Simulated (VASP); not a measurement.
# CaAl4O (Cmmm) in VASP: further runs

The runs below take CaAl4O through single point, relaxation of cell and atoms, with PBE.

Program: VASP 6.6.1. These are calculated values, not measurements. Logs are shortened: lines on timing, memory, paths and dates and some standing lists are left out, and cuts for length are marked.

### Step 1. The cell of the first run

It takes space group Cmmm (No. 65, orthorhombic). Conventional cell: a = 5.558 Å, b = 8.266 Å, c = 4.664 Å, α = 90.00°, β = 90.00°, γ = 90.00°. Within 3.8 Å of Ca (site symmetry mmm) lie 14 Al at 2.85 to 3.41 Å and 4 O at 3.63 Å. Al (site symmetry m2m) has 7 Al at 2.56 to 3.19 Å and 2 O at 2.66 Å and 3 Ca at 2.85 to 3.06 Å within 3.4 Å. Within 3.5 Å of Al (site symmetry 2/m) lie 2 O at 2.49 Å and 6 Al at 2.78 to 2.83 Å and 4 Ca at 3.41 Å. Within 3.3 Å of O (site symmetry mmm) lie 8 Al at 2.49 to 2.66 Å.

The cell was generated, and may not be a known phase.

### Step 2. Single point, PBE

File INCAR:

```
PREC = Accurate
ENCUT = 520
EDIFF = 1E-6
ISMEAR = 0
SIGMA = 0.1
LREAL = False
LASPH = True
NELM = 60
ALGO = Normal
ISIF = 2
LWAVE = False
LCHARG = True
GGA = PE
LELF = True
LVHAR = True
NBANDS = 23
```

File KPOINTS:

```
Automatic mesh
0
Gamma
  8 8 8
```

File POSCAR:

```
CaAl4O
1.0
    2.7792201698     -4.1329616280      0.0000000000
    2.7792201698      4.1329616280      0.0000000000
    0.0000000000      0.0000000000      4.6642530082
Ca Al O
1 4 1
Direct
    0.0000000000      0.0000000000      0.0000000000
    0.6550719439      0.3449280561      0.0000000000
    0.3449280561      0.6550719439      0.0000000000
    0.5000000000      0.0000000000      0.5000000000
    0.0000000000      0.5000000000      0.5000000000
    0.5000000000      0.5000000000      0.5000000000
```

Potentials or basis: VASP PAW PBE potentials, release 64 (Ca_sv, Al, O).

The run is started by

```console
cat potpaw_PBE.64/Ca_sv/POTCAR potpaw_PBE.64/Al/POTCAR potpaw_PBE.64/O/POTCAR > POTCAR
mpirun -np 1 vasp_std > vasp.out
```

OUTCAR:

```text
PREC = Accurate
   ENCUT = 520
   EDIFF = 1E-6
   ISMEAR = 0
   LREAL = False
   LASPH = True
   NELM = 60
   ISIF = 2
   GGA = PE

 ion  position               nearest neighbor table
   1  0.000  0.000  0.000-   2 2.85   3 2.85   2 3.06   3 3.06   2 3.06   3 3.06
   2  0.655  0.345  0.000-   3 2.56   6 2.66   6 2.66   4 2.83   4 2.83   5 2.83   5 2.83   1 2.85
                             1 3.06   1 3.06   3 3.19   3 3.19
   3  0.345  0.655  0.000-   2 2.56   6 2.66   6 2.66   4 2.83   4 2.83   5 2.83   5 2.83   1 2.85
                             1 3.06   1 3.06   2 3.19   2 3.19
   4  0.500  0.000  0.500-   6 2.49   6 2.49   5 2.78   5 2.78   2 2.83   3 2.83   2 2.83   3 2.83

   5  0.000  0.500  0.500-   6 2.49   6 2.49   4 2.78   4 2.78   2 2.83   3 2.83   2 2.83   3 2.83

   6  0.500  0.500  0.500-   4 2.49   5 2.49   4 2.49   5 2.49   2 2.66   3 2.66   2 2.66   3 2.66

  LATTYP: Found a base centered orthorhombic cell.
 ALAT       =     5.5584403396
 B/A-ratio  =     1.4870939960
 C/A-ratio  =     0.8391298140

  Lattice vectors:

 A1 = (   2.7792201698,  -4.1329616280,   0.0000000000)
 A2 = (   2.7792201698,   4.1329616280,   0.0000000000)
 A3 = (   0.0000000000,   0.0000000000,   4.6642530082)

Analysis of symmetry for initial positions (statically):
=====================================================================
 Subroutine PRICEL returns:
 Original cell was already a primitive cell.

 Routine SETGRP: Setting up the symmetry group for a
 base centered orthorhombic supercell.

 Subroutine GETGRP returns: Found  8 space group operations
 (whereof  8 operations were pure point group operations)
 out of a pool of  8 trial point group operations.

The static configuration has the point symmetry D_2h.

Analysis of symmetry for dynamics (positions and initial velocities):
=====================================================================
 Subroutine PRICEL returns:
 Original cell was already a primitive cell.

 Routine SETGRP: Setting up the symmetry group for a
 base centered orthorhombic supercell.

 Subroutine GETGRP returns: Found  8 space group operations
 (whereof  8 operations were pure point group operations)
 out of a pool of  8 trial point group operations.

The dynamic configuration has the point symmetry D_2h.

 Subroutine INISYM returns: Found  8 space group operations
 (whereof  8 operations are pure point group operations),
 and found     1 'primitive' translations

----------------------------------------------------------------------------------------

                                     Primitive cell

  volume of cell :     107.1510

  direct lattice vectors                    reciprocal lattice vectors
     2.779220170 -4.132961628  0.000000000     0.179906582 -0.120978621  0.000000000
     2.779220170  4.132961628  0.000000000     0.179906582  0.120978621  0.000000000
     0.000000000  0.000000000  4.664253008     0.000000000  0.000000000  0.214396603

  length of vectors
     4.980505654  4.980505654  4.664253008     0.216799919  0.216799919  0.214396603

  position of ions in fractional coordinates (direct lattice)
     0.000000000  0.000000000  0.000000000
     0.655071944  0.344928056  0.000000000
     0.344928056  0.655071944  0.000000000
     0.500000000  0.000000000  0.500000000
     0.000000000  0.500000000  0.500000000
     0.500000000  0.500000000  0.500000000

  ion indices of the primitive-cell ions
   primitive index   ion index
                 1           1
                 2           2
                 3           3
                 4           4
                 5           5
                 6           6

----------------------------------------------------------------------------------------

 KPOINTS: Automatic mesh

Automatic generation of k-mesh.
 Grid dimensions read from file:
 generate k-points for:    8    8    8

 Generating k-lattice:

  Cartesian coordinates                     Fractional coordinates (reciprocal lattice)
     0.022488323 -0.015122328  0.000000000     0.125000000  0.000000000  0.000000000
     0.022488323  0.015122328  0.000000000     0.000000000  0.125000000  0.000000000
     0.000000000  0.000000000  0.026799575     0.000000000  0.000000000  0.125000000

  Length of vectors
     0.027099990  0.027099990  0.026799575

  Shift w.r.t. Gamma in fractional coordinates (k-lattice)
     0.000000000  0.000000000  0.000000000

 Subroutine IBZKPT returns following result:
 ===========================================

 Found    105 irreducible k-points:

 Following reciprocal coordinates:
            Coordinates               Weight
  0.000000  0.000000  0.000000      1.000000
  0.125000 -0.000000  0.000000      4.000000
  0.250000 -0.000000  0.000000      4.000000
  0.375000 -0.000000  0.000000      4.000000
  0.500000 -0.000000  0.000000      2.000000
  0.125000  0.125000  0.000000      2.000000
[... 16 lines left out ...]
  0.125000 -0.000000  0.125000      8.000000
  0.250000 -0.000000  0.125000      8.000000
 [... further k-points ...]
   k-points           NKPTS =    105   k-points in BZ     NKDIM =    105   number of bands    NBANDS=     23
   number of dos      NEDOS =    301   number of ions     NIONS =      6
   total plane-waves  NPLWV =  57600
   dimension x,y,z NGX =    40 NGY =   40 NGZ =   36
   dimension x,y,z NGXF=    80 NGYF=   80 NGZF=   72
   ions per type =               1   4   1
   NGX,Y,Z   is equivalent  to a cutoff of  13.35, 13.35, 12.83 a.u.
   NGXF,Y,Z  is equivalent  to a cutoff of  26.70, 26.70, 25.66 a.u.
 SYSTEM =  unknown system
   PREC   = accura    normal or accurate (medium, high low for compatibility)
   ISTART =      0    job   : 0-new  1-cont  2-samecut
   ICHARG =      2    charge: 1-file 2-atom 10-const
   ISPIN  =      1    spin polarized calculation?
   LNONCOLLINEAR =      F non collinear calculations
   LSORBIT =      F    spin-orbit coupling
   LASPH  =      T    aspherical Exc in radial PAW
   ENCUT  =  520.0 eV  38.22 Ry    6.18 a.u.   9.26  9.26  8.67*2*pi/ulx,y,z
   NELM   =     60;   NELMIN=  2; NELMDL= -5     # of ELM steps
   EDIFF  = 0.1E-05   stopping-criterion for ELM
   LREAL  =      F    real-space projection
   EDIFFG = 0.1E-04   stopping-criterion for IOM
   NSW    =      0    number of steps for IOM
   IBRION =     -1    ionic relax: 0-MD 1-quasi-New 2-CG
   NFREE  =      0    steps in history (QN), initial steepest desc. (CG)
   ISIF   =      2    stress and relaxation
   ISYM   =      2    0-nonsym 1-usesym 2-fastsym
   POTIM  = 0.5000    time-step for ionic-motion
   TEBEG  =    0.0;   TEEND  =   0.0 temperature during run
   PSTRESS=    0.0 pullay stress
   NELECT =      28.0000    total number of electrons
   NUPDOWN=      -1.0000    fix difference up-down
   EMIN   =  10.00;   EMAX   =-10.00  energy-range for DOS
   EFERMI =   0.00;   METHOD = LEGACY
   ISMEAR =     0;   SIGMA  =   0.10  broadening in eV -4-tet -1-fermi 0-gaus
   EFERMI_NEDOS =   21; number of points for ismear=-14 and -15
   IALGO  =     38    algorithm
   IMIX   =      4    mixing-type and parameters
     AMIX     =   0.40;   BMIX     =  1.00
     AMIX_MAG =   1.60;   BMIX_MAG =  1.00
  volume/ion in A,a.u.               =      17.86       120.52
  Fermi-wavevector in a.u.,A,eV,Ry     =   1.046635  1.977854 14.904439  1.095445
  Thomas-Fermi vector in A             =   2.181482
   LORBIT       =      0    0 simple, 1 ext, 2 COOP (PROOUT), +10 PAW based schemes
   GGA     = PE    functional components
   LHFCALC =     F    Hartree Fock is set to
   AEXX    =    0.0000 exact exchange contribution
   IVDW    =     0    specifies the selected vdW correction
   LEPSILON=     F    determine dielectric tensor
   LRPA    =     F    only Hartree local field effects (RPA)
 non-spin polarized calculation
 Gauss-broadening in eV      SIGMA  =   0.10
  energy-cutoff  :      520.00
  volume of cell :      107.15
 maximum number of plane-waves:      2919
 NGX is ok and might be reduce to    40

 number of electron      28.0000002 magnetization

 Free energy of the ion-electron system (eV)
  ---------------------------------------------------
  ext. energy  EPLUGINS =         0.00000000
  ---------------------------------------------------
  free energy    TOTEN  =       -23.07013490 eV

  energy without entropy =      -23.05762867  energy(sigma->0) =      -23.06388179

 E-fermi :   5.9860     XC(G=0):  -9.7643

 val. band max:        5.9794370973   @ k =   0.3750   0.1250   0.3750
 cond. band min:       5.9910663634   @ k =   0.2500  -0.0000   0.5000
 fundamental gap:      0.0116292661
 Fermi energy:         5.9859749811

 k-point     1 :       0.0000    0.0000    0.0000
  band No.  band energies     occupation
      1     -34.9528      2.00000
      2     -16.0777      2.00000
      3     -16.0520      2.00000
      4     -15.9973      2.00000
      5     -11.8968      2.00000
      6      -2.5450      2.00000
[... 15 lines left out ...]
     22       9.1700      0.00000
     23      10.6433      0.00000

 k-point     2 :       0.1250   -0.0000    0.0000
  band No.  band energies     occupation
      1     -34.9528      2.00000
      2     -16.0790      2.00000
      3     -16.0533      2.00000
      4     -15.9972      2.00000
      5     -11.8921      2.00000
      6      -2.4842      2.00000
[... 15 lines left out ...]
     22       9.4315      0.00000
     23      10.3367      0.00000

 k-point     3 :       0.2500   -0.0000    0.0000
  band No.  band energies     occupation
      1     -34.9527      2.00000
      2     -16.0826      2.00000
      3     -16.0560      2.00000
      4     -15.9968      2.00000
      5     -11.8807      2.00000
      6      -2.3153      2.00000
[... 15 lines left out ...]
     22       9.5680      0.00000
     23      10.5624      0.00000
[... 495 lines left out ...]
 k-point    23 :       0.1250   -0.0000    0.1250
  band No.  band energies     occupation
      1     -34.9527      2.00000
      2     -16.0788      2.00000
      3     -16.0531      2.00000
      4     -15.9995      2.00000
      5     -11.8868      2.00000
      6      -2.4357      2.00000
[... 15 lines left out ...]
     22       9.9837      0.00000
     23      10.5228      0.00000

 k-point    24 :       0.2500   -0.0000    0.1250
  band No.  band energies     occupation
      1     -34.9526      2.00000
      2     -16.0823      2.00000
      3     -16.0556      2.00000
      4     -15.9990      2.00000
      5     -11.8762      2.00000
      6      -2.2553      2.00000
[... 15 lines left out ...]
     22       9.8095      0.00000
     23       9.9603      0.00000

 [... further k-points ...]

------------------------ aborting loop because EDIFF is reached ----------------------------------------

  FORCE on cell =-STRESS in cart. coord.  units (eV):
  Direction    XX          YY          ZZ          XY          YZ          ZX
  --------------------------------------------------------------------------------------
  -------------------------------------------------------------------------------------
  Total       -0.0027465      0.0245116     -0.0091625      0.0000000      0.0000000      0.0000000
  in kB       -0.0410664      0.3665100     -0.1370024      0.0000000      0.0000000      0.0000000
  external PRESSURE =       0.0628137 kB  Pullay stress =       0.0000000 kB

 VOLUME and BASIS-vectors are now :
 -----------------------------------------------------------------------------
  energy-cutoff  :      520.00
  volume of cell :      107.15
      direct lattice vectors                 reciprocal lattice vectors
     2.779220170 -4.132961628  0.000000000     0.179906582 -0.120978621  0.000000000
     2.779220170  4.132961628  0.000000000     0.179906582  0.120978621  0.000000000
     0.000000000  0.000000000  4.664253008     0.000000000  0.000000000  0.214396603

 POSITION                                       TOTAL-FORCE (eV/Angst)
 -----------------------------------------------------------------------------------
      0.00000      0.00000      0.00000         0.000000     -0.000000      0.000000
      2.77922     -1.28181      0.00000         0.000000      0.003553      0.000000
      2.77922      1.28181      0.00000         0.000000     -0.003553     -0.000000
      1.38961     -2.06648      2.33213         0.000000     -0.000000      0.000000
      1.38961      2.06648      2.33213         0.000000     -0.000000      0.000000
      2.77922      0.00000      2.33213        -0.000000      0.000000      0.000000
 -----------------------------------------------------------------------------------
    total drift:                                0.000000      0.000000     -0.000000

  FREE ENERGIE OF THE ION-ELECTRON SYSTEM (eV)
  ---------------------------------------------------
  free  energy   TOTEN  =       -23.0701348976 eV

  energy  without entropy=      -23.0576286730  energy(sigma->0) =      -23.06388179
```

It took 4.1 min on 1 thread of Intel Xeon Platinum 8488C (Sapphire Rapids), shared host; peak memory 0.39 GiB.

What came out:

| Quantity | Value |
| --- | --- |
| Free energy | -23.0701 eV |
| Pressure | 0.0 GPa |
| Largest force | 0.004 eV/Å |
| Band gap on the k mesh | zero (bands 14 and 15 overlap by 1.15 eV) |

Forces in eV/Å, atoms in the order of the input:
```
Ca   0.000  0.000  0.000
Al   0.000  0.004  0.000
Al   0.000 -0.004  0.000
Al   0.000  0.000  0.000
Al   0.000  0.000  0.000
O    0.000  0.000  0.000
```

[end of part 1 of 2]

The gap in the log of VASP goes by the Fermi energy; the results here count the filled bands.